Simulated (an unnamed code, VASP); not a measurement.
PbO: VASP beside the unnamed code

```
Pb O
1.0
     5.88633    0.00000    0.00000
     0.00000    5.54466    0.00000
     0.00000    0.00000    4.79065
Pb O
4 4
Direct
  0.23186 0.01078 0.75000
  0.76814 0.98922 0.25000
  0.76814 0.51078 0.75000
  0.23186 0.48922 0.25000
  0.85995 0.91093 0.75000
  0.14005 0.08907 0.25000
  0.14005 0.41093 0.75000
  0.85995 0.58907 0.25000
```

Alike in both runs: functional PBE; dispersion D3(BJ); k mesh 6 × 6 × 6; occupations gaussian, width 0.02 eV; no spin polarisation.

The unnamed code relaxed the structure, and its values are those at the end. VASP's run is a single point on that final structure, the one shown.

|  | VASP | unnamed code |
| --- | --- | --- |
| version | VASP 6.6.1 | unnamed code |
| potentials or method | VASP PAW PBE potentials, release 64 (Pb_d, O) | scalar-relativistic, plane waves, PAW |
| plane-wave cutoff (eV) | 600 | 420 |
| valence electrons in the cell | 80 | 80 |

```csv
,VASP,unnamed code,unnamed code less VASP
gap on the k mesh at the Fermi level (eV),2.05,2.05,+0.003
least direct gap on the mesh (eV),2.29,2.29,+0.001
pressure (GPa),0.0,0.0,-0.02
rms of the force components (eV/Å),0.019,0.002,-0.0164
```

Spin-orbit coupling is off throughout.

Run times:

- unnamed code: 5.4 min of wall time on 1 thread of an AMD EPYC 7R43 (Zen 3), started by `dft run input.yaml --threads 1 --pin off --max-ram 2560MiB --backend cpu --events-out ev --progress --plain --runs-dir out`.

Each time is that of a single run on a host shared with other jobs, which can slow it. The unnamed code's time covers its whole relaxation, of 9 steps. The unnamed code was a development build. These times show the scale of the cost.
